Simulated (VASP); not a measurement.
Input of a VASP 6.6.1 run:

INCAR

```
PREC = Accurate
ENCUT = 500
EDIFF = 1E-6
ISMEAR = 0
SIGMA = 0.1
LREAL = F
LASPH = T
NELM = 120
ALGO = Normal
ISIF = 2
LWAVE = F
LCHARG = F
GGA = PE
NBANDS = 30
GGA_COMPAT = F
```

KPOINTS

```
regular mesh
0
Gamma
  12 12 4
```

File POSCAR:

```
GaSi2
1.0
    3.7158385737      0.0000000000      0.0000000000
   -1.8579192868      3.2180106012      0.0000000000
    0.0000000000      0.0000000000      9.2708265289
Ga Si
2 4
Direct
    0.3333333333      0.6666666667      0.3738418570
    0.6666666667      0.3333333333      0.8738418570
    0.3333333333      0.6666666667      0.0670539124
    0.6666666667      0.3333333333      0.5670539124
    0.0000000000      0.0000000000      0.1841042305
    0.0000000000      0.0000000000      0.6841042305
```

Potentials or basis: VASP PAW PBE potentials, release 64 (Ga_d, Si).

Run with:

```bash
$ cat potpaw_PBE.64/Ga_d/POTCAR potpaw_PBE.64/Si/POTCAR > POTCAR
$ mpirun -np 1 vasp_std > vasp.out
```

Estimate the pressure.

0.0 GPa.

Predict the band gap on the k mesh.

zero (bands 21 and 22 overlap by 4.83 eV).

Estimate the largest force.

0.012 eV/Å.

Forces on the atoms (eV/Å):
```
Ga   0.000  0.000  0.001
Ga   0.000  0.000  0.001
Si   0.000  0.000  0.011
Si   0.000  0.000  0.011
Si   0.000  0.000 -0.012
Si   0.000  0.000 -0.012
```

Timing: the PBE single point behind this (6 atoms in its input) took 3.2 min of wall time on one MPI rank of Intel Xeon 8481C. The host was shared with other jobs.
